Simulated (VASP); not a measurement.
**ZnSe: vibrations by perturbation theory with LDA**

Crystal: ZnSe.

```
Zn Se
1.0
     0.00000    2.78377    2.78377
     2.78377    0.00000    2.78377
     2.78377    2.78377    0.00000
Zn Se
1 1
Direct
  0.00000 0.00000 0.00000
  0.25000 0.25000 0.25000
```

```yaml
Program: VASP 6.6.1
Task: vibrations by perturbation theory
Functional: LDA
Potentials_or_basis: VASP PAW LDA potentials, release 64 (Zn, Se)
Cutoff: 500 eV
k_mesh: 8 × 8 × 8
Occupations: gaussian, width 0.01 eV
Spin: no spin polarisation
Dipole_correction: no
Further_INCAR_settings: ALGO = Normal; EDIFF = 1e-08; NBANDS = 16; IBRION = 8; NSW = 1
```

```json
{
 "Electronic dielectric tensor (diagonal)": "8.07",
 "Born charges (mean of the diagonal)": "Zn +2.00; Se -2.00 e",
 "Highest phonon frequency at Γ, LO-TO splitting left out": "219 cm⁻¹"
}
```

Phonon frequencies in cm⁻¹ (negative: imaginary):
```tsv
q point	frequencies
(0.000, 0.000, 0.000)	-1 -1 -1 219 219 219
```

Electronic dielectric tensor:
```
8.07 0.00 0.00
0.00 8.07 0.00
0.00 0.00 8.07
```

Born effective charge tensors (e):
atom 1, Zn
```
2.00 0.00 0.00
0.00 2.00 0.00
0.00 0.00 2.00
```
atom 2, Se
```
-2.00  0.00  0.00
 0.00 -2.00  0.00
 0.00  0.00 -2.00
```

It took 16 min on 1 thread of Intel Xeon 8259CL (shared host), peak memory 0.26 GiB.
